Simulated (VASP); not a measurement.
# LaYN2 (P4/nmm) in VASP: further runs

LaYN2 is run at these levels: PBE; tasks: single point, relaxation of cell and atoms.

Program: VASP 6.6.1. These are calculated values, not measurements. Logs are shortened: lines on timing, memory, paths and dates and some standing lists are left out, and cuts for length are marked.

## 1. The cell of the first run

The structure is tetragonal, space group P4/nmm (No. 129). Conventional cell: a = 3.925 Å, b = 3.925 Å, c = 8.590 Å, α = 90.00°, β = 90.00°, γ = 90.00°. Within 3.1 Å of La (site symmetry 4mm) lie 5 N at 2.37 to 2.78 Å. Y (site symmetry -4m2) has 4 N at 2.59 Å and 4 Y at 2.78 Å within 3.4 Å. Within 1.9 Å of N (site symmetry 4mm) lie 1 N at 1.44 Å. Within 1.9 Å of N (site symmetry 4mm) lie 1 N at 1.44 Å.

## 2. Single point, PBE

The input, INCAR:

```
ALGO = Normal
EDIFF = 1E-6
ENCUT = 520
GGA = PE
ISIF = 2
ISMEAR = 0
LASPH = T
LCHARG = F
LREAL = F
LWAVE = F
NBANDS = 42
NELM = 100
PREC = Accurate
SIGMA = 0.1
```

The input, KPOINTS:

```
k-points
0
Gamma
  10 10 6
```

The input, POSCAR:

```
LaYN2
1.0
    3.9251880500      0.0000000000      0.0000000000
    0.0000000000      3.9251880500      0.0000000000
    0.0000000000      0.0000000000      8.5901690165
La Y N
2 2 4
Direct
    0.5000000000      0.0000000000      0.6407559290
    0.0000000000      0.5000000000      0.3592440710
    0.5000000000      0.5000000000      0.0000000000
    0.0000000000      0.0000000000      0.0000000000
    0.0000000000      0.5000000000      0.8029400054
    0.5000000000      0.0000000000      0.3651375810
    0.5000000000      0.0000000000      0.1970599946
    0.0000000000      0.5000000000      0.6348624190
```

Potentials or basis: VASP PAW PBE potentials, release 64 (La, Y_sv, N).

Run with:

```sh
$ cat potpaw_PBE.64/La/POTCAR potpaw_PBE.64/Y_sv/POTCAR potpaw_PBE.64/N/POTCAR > POTCAR
$ mpirun -np 1 vasp_std > vasp.out
```

OUTCAR:

```text
EDIFF = 1E-6
   ENCUT = 520
   GGA = PE
   ISIF = 2
   ISMEAR = 0
   LASPH = T
   LREAL = F
   NELM = 100
   PREC = Accurate

 ion  position               nearest neighbor table
   1  0.500  0.000  0.641-   6 2.37   4 3.66   3 3.66   3 3.66   4 3.66   2 3.68   2 3.68   2 3.68
                             2 3.68
   2  0.000  0.500  0.359-   8 2.37   4 3.66   3 3.66   4 3.66   3 3.66   1 3.68   1 3.68   1 3.68
                             1 3.68
   3  0.500  0.500  0.000-   5 2.59   7 2.59   7 2.59   5 2.59   4 2.78   4 2.78   4 2.78   4 2.78
                             2 3.66   1 3.66   2 3.66   1 3.66
   4  0.000  0.000  0.000-   5 2.59   7 2.59   5 2.59   7 2.59   3 2.78   3 2.78   3 2.78   3 2.78
                             1 3.66   2 3.66   2 3.66   1 3.66
   5  0.000  0.500  0.803-   8 1.44   4 2.59   3 2.59   4 2.59   3 2.59
   6  0.500  0.000  0.365-   7 1.44   1 2.37
   7  0.500  0.000  0.197-   6 1.44   4 2.59   3 2.59   3 2.59   4 2.59
   8  0.000  0.500  0.635-   5 1.44   2 2.37

  LATTYP: Found a simple tetragonal cell.
 ALAT       =     3.9251880500
 C/A-ratio  =     2.1884732418

  Lattice vectors:

 A1 = (   3.9251880500,   0.0000000000,   0.0000000000)
 A2 = (   0.0000000000,   3.9251880500,   0.0000000000)
 A3 = (   0.0000000000,   0.0000000000,   8.5901690165)

Analysis of symmetry for initial positions (statically):
=====================================================================
 Subroutine PRICEL returns:
 Original cell was already a primitive cell.

 Routine SETGRP: Setting up the symmetry group for a
 simple tetragonal supercell.

 Subroutine GETGRP returns: Found 16 space group operations
 (whereof  8 operations were pure point group operations)
 out of a pool of 16 trial point group operations.

The static configuration has the point symmetry D_2d.
 The point group associated with its full space group is D_4h.

Analysis of symmetry for dynamics (positions and initial velocities):
=====================================================================
 Subroutine PRICEL returns:
 Original cell was already a primitive cell.

 Routine SETGRP: Setting up the symmetry group for a
 simple tetragonal supercell.

 Subroutine GETGRP returns: Found 16 space group operations
 (whereof  8 operations were pure point group operations)
 out of a pool of 16 trial point group operations.

The dynamic configuration has the point symmetry D_2d.
 The point group associated with its full space group is D_4h.

 Subroutine INISYM returns: Found 16 space group operations
 (whereof  8 operations are pure point group operations),
 and found     1 'primitive' translations

----------------------------------------------------------------------------------------

                                     Primitive cell

  volume of cell :     132.3496

  direct lattice vectors                    reciprocal lattice vectors
     3.925188050  0.000000000  0.000000000     0.254764864  0.000000000  0.000000000
     0.000000000  3.925188050  0.000000000     0.000000000  0.254764864  0.000000000
     0.000000000  0.000000000  8.590169017     0.000000000  0.000000000  0.116412145

  length of vectors
     3.925188050  3.925188050  8.590169017     0.254764864  0.254764864  0.116412145

  position of ions in fractional coordinates (direct lattice)
     0.500000000  0.000000000  0.640755929
     0.000000000  0.500000000  0.359244071
     0.500000000  0.500000000  0.000000000
     0.000000000  0.000000000  0.000000000
     0.000000000  0.500000000  0.802940005
     0.500000000  0.000000000  0.365137581
     0.500000000  0.000000000  0.197059995
     0.000000000  0.500000000  0.634862419

  ion indices of the primitive-cell ions
   primitive index   ion index
                 1           1
                 2           2
                 3           3
                 4           4
                 5           5
                 6           6
                 7           7
                 8           8

----------------------------------------------------------------------------------------

 KPOINTS: k-points

Automatic generation of k-mesh.
 Grid dimensions read from file:
 generate k-points for:   10   10    6

 Generating k-lattice:

  Cartesian coordinates                     Fractional coordinates (reciprocal lattice)
     0.025476486  0.000000000  0.000000000     0.100000000  0.000000000  0.000000000
     0.000000000  0.025476486  0.000000000     0.000000000  0.100000000  0.000000000
     0.000000000  0.000000000  0.019402024     0.000000000  0.000000000  0.166666667

  Length of vectors
     0.025476486  0.025476486  0.019402024

  Shift w.r.t. Gamma in fractional coordinates (k-lattice)
     0.000000000  0.000000000  0.000000000

 Subroutine IBZKPT returns following result:
 ===========================================

 Found     84 irreducible k-points:

 Following reciprocal coordinates:
            Coordinates               Weight
  0.000000  0.000000  0.000000      1.000000
  0.100000  0.000000  0.000000      4.000000
  0.200000  0.000000  0.000000      4.000000
  0.300000  0.000000  0.000000      4.000000
  0.400000  0.000000  0.000000      4.000000
  0.500000  0.000000  0.000000      2.000000
[... 16 lines left out ...]
  0.100000  0.000000  0.166667      8.000000
  0.200000  0.000000  0.166667      8.000000
 [... further k-points ...]
   k-points           NKPTS =     84   k-points in BZ     NKDIM =     84   number of bands    NBANDS=     42
   number of dos      NEDOS =    301   number of ions     NIONS =      8
   total plane-waves  NPLWV =  57600
   dimension x,y,z NGX =    30 NGY =   30 NGZ =   64
   dimension x,y,z NGXF=    60 NGYF=   60 NGZF=  128
   ions per type =               2   2   4
   NGX,Y,Z   is equivalent  to a cutoff of  12.71, 12.71, 12.39 a.u.
   NGXF,Y,Z  is equivalent  to a cutoff of  25.41, 25.41, 24.77 a.u.
 SYSTEM =  unknown system
   PREC   = accura    normal or accurate (medium, high low for compatibility)
   ISTART =      0    job   : 0-new  1-cont  2-samecut
   ICHARG =      2    charge: 1-file 2-atom 10-const
   ISPIN  =      1    spin polarized calculation?
   LNONCOLLINEAR =      F non collinear calculations
   LSORBIT =      F    spin-orbit coupling
   LASPH  =      T    aspherical Exc in radial PAW
   ENCUT  =  520.0 eV  38.22 Ry    6.18 a.u.   7.30  7.30 15.97*2*pi/ulx,y,z
   NELM   =    100;   NELMIN=  2; NELMDL= -5     # of ELM steps
   EDIFF  = 0.1E-05   stopping-criterion for ELM
   LREAL  =      F    real-space projection
   EDIFFG = 0.1E-04   stopping-criterion for IOM
   NSW    =      0    number of steps for IOM
   IBRION =     -1    ionic relax: 0-MD 1-quasi-New 2-CG
   NFREE  =      0    steps in history (QN), initial steepest desc. (CG)
   ISIF   =      2    stress and relaxation
   ISYM   =      2    0-nonsym 1-usesym 2-fastsym
   POTIM  = 0.5000    time-step for ionic-motion
   TEBEG  =    0.0;   TEEND  =   0.0 temperature during run
   PSTRESS=    0.0 pullay stress
   NELECT =      64.0000    total number of electrons
   NUPDOWN=      -1.0000    fix difference up-down
   EMIN   =  10.00;   EMAX   =-10.00  energy-range for DOS
   EFERMI =   0.00;   METHOD = LEGACY
   ISMEAR =     0;   SIGMA  =   0.10  broadening in eV -4-tet -1-fermi 0-gaus
   EFERMI_NEDOS =   21; number of points for ismear=-14 and -15
   IALGO  =     38    algorithm
   IMIX   =      4    mixing-type and parameters
     AMIX     =   0.40;   BMIX     =  1.00
     AMIX_MAG =   1.60;   BMIX_MAG =  1.00
  volume/ion in A,a.u.               =      16.54       111.64
  Fermi-wavevector in a.u.,A,eV,Ry     =   1.284973  2.428247 22.465330  1.651155
  Thomas-Fermi vector in A             =   2.417135
   LORBIT       =      0    0 simple, 1 ext, 2 COOP (PROOUT), +10 PAW based schemes
   GGA     = PE    functional components
   LHFCALC =     F    Hartree Fock is set to
   AEXX    =    0.0000 exact exchange contribution
   IVDW    =     0    specifies the selected vdW correction
   LEPSILON=     F    determine dielectric tensor
   LRPA    =     F    only Hartree local field effects (RPA)
 non-spin polarized calculation
 Gauss-broadening in eV      SIGMA  =   0.10
  energy-cutoff  :      520.00
  volume of cell :      132.35
 maximum number of plane-waves:      3592
 NGX is ok and might be reduce to    30
   NGX = 15   NGY = 15   NGZ = 31

 number of electron      63.9999993 magnetization

 Free energy of the ion-electron system (eV)
  ---------------------------------------------------
  ext. energy  EPLUGINS =         0.00000000
  ---------------------------------------------------
  free energy    TOTEN  =       -59.22391623 eV

  energy without entropy =      -59.19766201  energy(sigma->0) =      -59.21078912

 E-fermi :   7.8135     XC(G=0): -10.9443

 val. band max:        7.8060454455   @ k =   0.3000   0.3000   0.3333
 cond. band min:       7.8181451837   @ k =   0.3000   0.0000   0.3333
 fundamental gap:      0.0120997382
 Fermi energy:         7.8135394382

 k-point     1 :       0.0000    0.0000    0.0000
  band No.  band energies     occupation
      1     -34.6732      2.00000
      2     -33.9297      2.00000
      3     -24.7399      2.00000
      4     -24.5523      2.00000
      5     -15.5206      2.00000
      6     -15.5206      2.00000
[... 34 lines left out ...]
     41      10.3917      0.00000
     42      10.4068      0.00000

 k-point     2 :       0.1000    0.0000    0.0000
  band No.  band energies     occupation
      1     -34.6554      2.00000
      2     -33.9482      2.00000
      3     -24.7309      2.00000
      4     -24.5521      2.00000
      5     -15.4891      2.00000
      6     -15.4772      2.00000
[... 34 lines left out ...]
     41      10.3694      0.00000
     42      10.3739      0.00000

 k-point     3 :       0.2000    0.0000    0.0000
  band No.  band energies     occupation
      1     -34.6035      2.00000
      2     -34.0019      2.00000
      3     -24.7058      2.00000
      4     -24.5531      2.00000
      5     -15.3931      2.00000
      6     -15.3497      2.00000
[... 897 lines left out ...]
      4     -24.5519      2.00000
      5     -15.4891      2.00000
      6     -15.4772      2.00000
[... 34 lines left out ...]
     41      10.3375      0.00000
     42      10.3416      0.00000

 k-point    24 :       0.2000    0.0000    0.1667
  band No.  band energies     occupation
      1     -34.6035      2.00000
      2     -34.0019      2.00000
      3     -24.7060      2.00000
      4     -24.5528      2.00000
      5     -15.3931      2.00000
      6     -15.3497      2.00000
[... 34 lines left out ...]
     41      10.3168      0.00000
     42      10.4423      0.00000

 [... further k-points ...]
[... 5 lines left out ...]
  --------------------------------------------------------------------------------------
  -------------------------------------------------------------------------------------
  Total       -0.0992123     -0.0992123      0.0167528      0.0000000     -0.0000000     -0.0000000
  in kB       -1.2010285     -1.2010285      0.2028039      0.0000000     -0.0000000     -0.0000000
  external PRESSURE =      -0.7330844 kB  Pullay stress =       0.0000000 kB

 VOLUME and BASIS-vectors are now :
 -----------------------------------------------------------------------------
  energy-cutoff  :      520.00
  volume of cell :      132.35
      direct lattice vectors                 reciprocal lattice vectors
     3.925188050  0.000000000  0.000000000     0.254764864  0.000000000  0.000000000
     0.000000000  3.925188050  0.000000000     0.000000000  0.254764864  0.000000000
     0.000000000  0.000000000  8.590169017     0.000000000  0.000000000  0.116412145

 POSITION                                       TOTAL-FORCE (eV/Angst)
 -----------------------------------------------------------------------------------
      1.96259      0.00000      5.50420        -0.000000      0.000000     -0.024742
      0.00000      1.96259      3.08597         0.000000      0.000000      0.024742
      1.96259      1.96259      0.00000        -0.000000     -0.000000      0.000000
      0.00000      0.00000      0.00000        -0.000000      0.000000      0.000000
      0.00000      1.96259      6.89739         0.000000      0.000000      0.084052
      1.96259      0.00000      3.13659         0.000000      0.000000      0.095617
      1.96259      0.00000      1.69278        -0.000000      0.000000     -0.084052
      0.00000      1.96259      5.45358        -0.000000      0.000000     -0.095617
 -----------------------------------------------------------------------------------
    total drift:                                0.000000      0.000000      0.000000

  FREE ENERGIE OF THE ION-ELECTRON SYSTEM (eV)
  ---------------------------------------------------
  free  energy   TOTEN  =       -59.2239162346 eV

  energy  without entropy=      -59.1976620142  energy(sigma->0) =      -59.21078912
```

Run time: 5.8 min. Hardware: 1 thread of AMD EPYC 9R45 (Zen 5), shared host; peak memory 0.54 GiB.

Results:

```
Free energy            : -59.2239 eV
Pressure               : -0.1 GPa
Largest force          : 0.096 eV/Å
Band gap on the k mesh : zero (band 32 reaches 8.09 eV, above the bottom of band 33 at 6.79 eV)
```

Forces in eV/Å, atoms in the order of the input:
```
La   0.000  0.000 -0.025
La   0.000  0.000  0.025
Y    0.000  0.000  0.000
Y    0.000  0.000  0.000
N    0.000  0.000  0.084
N    0.000  0.000  0.096
N    0.000  0.000 -0.084
N    0.000  0.000 -0.096
```

Caveat: spin-orbit coupling is left out, which moves the levels of the heavy elements.

## 3. Relaxation of cell and atoms, PBE

The input, INCAR:

```
PREC = Accurate
ENCUT = 600
EDIFF = 1E-6
ISMEAR = 0
SIGMA = 0.1
LREAL = False
LASPH = True
NELM = 100
ALGO = Normal
ISIF = 3
LWAVE = False
LCHARG = False
GGA = PE
IBRION = 2
NSW = 100
EDIFFG = -0.01
```

The input, KPOINTS:

```
Automatic mesh
0
Gamma
  10 10 6
```

The input, POSCAR:

```
LaYN2
1.0
    3.9164476378      0.0000000000      0.0000000000
    0.0000000000      3.9164476378      0.0000000000
    0.0000000000      0.0000000000      8.6391523438
La Y N
2 2 4
Direct
    0.5000000000      0.0000000000      0.6428436807
    0.0000000000      0.5000000000      0.3571563193
    0.5000000000      0.5000000000      0.0000000000
    0.0000000000      0.0000000000      0.0000000000
    0.0000000000      0.5000000000      0.7997393902
    0.5000000000      0.0000000000      0.3677966927
    0.5000000000      0.0000000000      0.2002606098
    0.0000000000      0.5000000000      0.6322033073
```

Potentials or basis: VASP PAW PBE potentials, release 64 (La, Y_sv, N).

Run with:

```sh
$ cat potpaw_PBE.64/La/POTCAR potpaw_PBE.64/Y_sv/POTCAR potpaw_PBE.64/N/POTCAR > POTCAR
$ mpirun -np 1 vasp_std > vasp.out
```

It took 50 min on 1 thread of AMD EPYC 7R43 (Zen 3), shared host; peak memory 0.66 GiB.

Results (log left out):

```
Free energy                            : -59.2356 eV
Relaxed volume                         : 16.50 Å³/atom
Relaxed cell                           : a = 3.922 Å, b = 3.922 Å, c = 8.584 Å, α = 90.00°, β = 90.00°, γ = 90.00°
Space group after relaxing (to 0.05 Å) : P4/nmm (No. 129)
Energy gained by relaxing              : 1.4 meV/atom
Ionic steps                            : 10
Pressure after relaxing                : 0.0 GPa
Largest force after relaxing           : 0.007 eV/Å
Band gap on the k mesh                 : zero (band 32 reaches 8.11 eV, above the bottom of band 33 at 6.81 eV)
```

Forces on the atoms (eV/Å):
```
La   0.000  0.000 -0.004
La   0.000  0.000  0.004
Y    0.000  0.000  0.000
Y    0.000  0.000  0.000
N    0.000  0.000 -0.004
N    0.000  0.000 -0.007
N    0.000  0.000  0.004
N    0.000  0.000  0.007
```

Step by step:
| step | energy change (eV) | largest force (eV/Å) | pressure (GPa) | volume (Å³) |
| --- | --- | --- | --- | --- |
| 1 | 0.0000 | 0.1781 | -0.67 | 132.51 |
| 2 | -0.0054 | 0.1470 | 0.49 | 131.18 |
| 3 | -0.0055 | 0.1497 | 0.38 | 131.31 |
| 4 | -0.0084 | 0.1318 | 0.15 | 131.56 |
| 5 | -0.0088 | 0.1709 | 0.05 | 131.69 |
| 6 | -0.0109 | 0.0552 | -0.02 | 131.95 |
| 7 | -0.0111 | 0.0176 | -0.03 | 132.06 |
| 8 | -0.0111 | 0.0172 | -0.02 | 132.07 |
| 9 | -0.0111 | 0.0201 | -0.03 | 132.08 |
| 10 | -0.0111 | 0.0066 | -0.01 | 132.02 |

Final structure:
```yaml
crystal:
  lattice:
    - [3.92187, 0.00000, 0.00000]
    - [0.00000, 3.92187, 0.00000]
    - [0.00000, 0.00000, 8.58357]
  atoms:
    - { symbol: La, position: [0.50000, 0.00000, 0.64080] }
    - { symbol: La, position: [0.00000, 0.50000, 0.35920] }
    - { symbol: Y, position: [0.50000, 0.50000, 0.00000] }
    - { symbol: Y, position: [0.00000, 0.00000, 0.00000] }
    - { symbol: N, position: [0.00000, 0.50000, 0.80334] }
    - { symbol: N, position: [0.50000, 0.00000, 0.36557] }
    - { symbol: N, position: [0.50000, 0.00000, 0.19666] }
    - { symbol: N, position: [0.00000, 0.50000, 0.63443] }
```

Levels at points of the mesh, in eV from the Fermi level:
| k point | band 28 | band 29 | band 30 | band 31 | band 32 | band 33 | band 34 | band 35 | band 36 | band 37 |
| --- | --- | --- | --- | --- | --- | --- | --- | --- | --- | --- |
| (0.00, 0.00, 0.00) | -1.38 | -1.38 | -1.15 | -1.11 | -1.11 | -1.03 | -1.00 | 0.61 | 0.68 | 1.77 |
| (0.50, 0.00, 0.00) | -1.96 | -1.22 | -1.22 | -0.03 | -0.03 | 1.80 | 1.80 | 1.82 | 1.82 | 2.08 |
| (0.50, 0.50, 0.00) | -2.47 | -0.67 | -0.67 | -0.48 | -0.48 | 0.20 | 0.20 | 2.25 | 2.25 | 2.36 |
| (0.00, 0.00, 0.50) | -1.87 | -1.87 | -1.17 | -1.03 | -1.01 | -0.43 | -0.43 | 0.19 | 0.65 | 1.60 |
| (0.50, 0.00, 0.50) | -1.85 | -1.33 | -1.33 | -0.05 | -0.05 | 1.12 | 1.12 | 2.00 | 2.00 | 2.11 |
| (0.50, 0.50, 0.50) | -2.09 | -1.45 | -1.45 | -0.12 | -0.12 | 0.49 | 0.49 | 2.27 | 2.27 | 2.34 |

Caveat: spin-orbit coupling is left out, which moves the levels of the heavy elements.

## 4. Single point, PBE

The input, INCAR:

```
SYSTEM = LaYN2
ALGO = Normal
EDIFF = 1E-6
ENCUT = 520
GGA = PE
ISIF = 2
ISMEAR = 0
LASPH = .TRUE.
LCHARG = .FALSE.
LREAL = .FALSE.
LWAVE = .FALSE.
NBANDS = 42
NELM = 100
PREC = Accurate
SIGMA = 0.1
```

The input, KPOINTS:

```
k-points
0
G
  4 4 2
  0 0 0
```

POSCAR is that of step 3.

Run with:

```sh
$ cat potpaw_PBE.64/La/POTCAR potpaw_PBE.64/Y_sv/POTCAR potpaw_PBE.64/N/POTCAR > POTCAR
$ mpirun -np 1 vasp_std > vasp.out
```

Wall time 2.1 min (1 thread of Intel Xeon 6975P-C, shared host); peak memory 0.28 GiB.

It converged, with:

| Quantity | Value |
| --- | --- |
| Free energy | -59.1051 eV |
| Pressure | 0.2 GPa |
| Largest force | 0.096 eV/Å |
| Band gap on the k mesh | zero (band 32 reaches 7.85 eV, above the bottom of band 33 at 6.77 eV) |

Forces in eV/Å, atoms in the order of the input:
```
La   0.000  0.000 -0.025
La   0.000  0.000  0.025
Y    0.000  0.000  0.000
Y    0.000  0.000  0.000
N    0.000  0.000  0.090
N    0.000  0.000  0.096
N    0.000  0.000 -0.090
N    0.000  0.000 -0.096
```

Stress tensor (GPa, compression positive):
```
0.11 0.00 0.00
0.00 0.11 0.00
0.00 0.00 0.37
```

Levels at points of the mesh, in eV from the Fermi level:
```
           k point  band 30  band 31  band 32  band 33  band 34  band 35
(0.00, 0.00, 0.00)    -1.20    -1.18    -1.18    -1.07    -1.01     0.48
(0.50, 0.00, 0.00)    -1.18    -0.02    -0.02     1.77     1.77     1.81
(0.50, 0.50, 0.00)    -0.72    -0.49    -0.49     0.21     0.21     2.16
(0.00, 0.00, 0.50)    -1.24    -1.07    -1.01    -0.43    -0.43     0.09
(0.50, 0.00, 0.50)    -1.28    -0.04    -0.04     1.08     1.08     1.98
(0.50, 0.50, 0.50)    -1.48    -0.12    -0.12     0.47     0.47     2.22
```

Caveat: the k points lie up to 0.40 Å⁻¹ apart; spin-orbit coupling is left out, which moves the levels of the heavy elements.

(Part 1 of 2 ends here.)
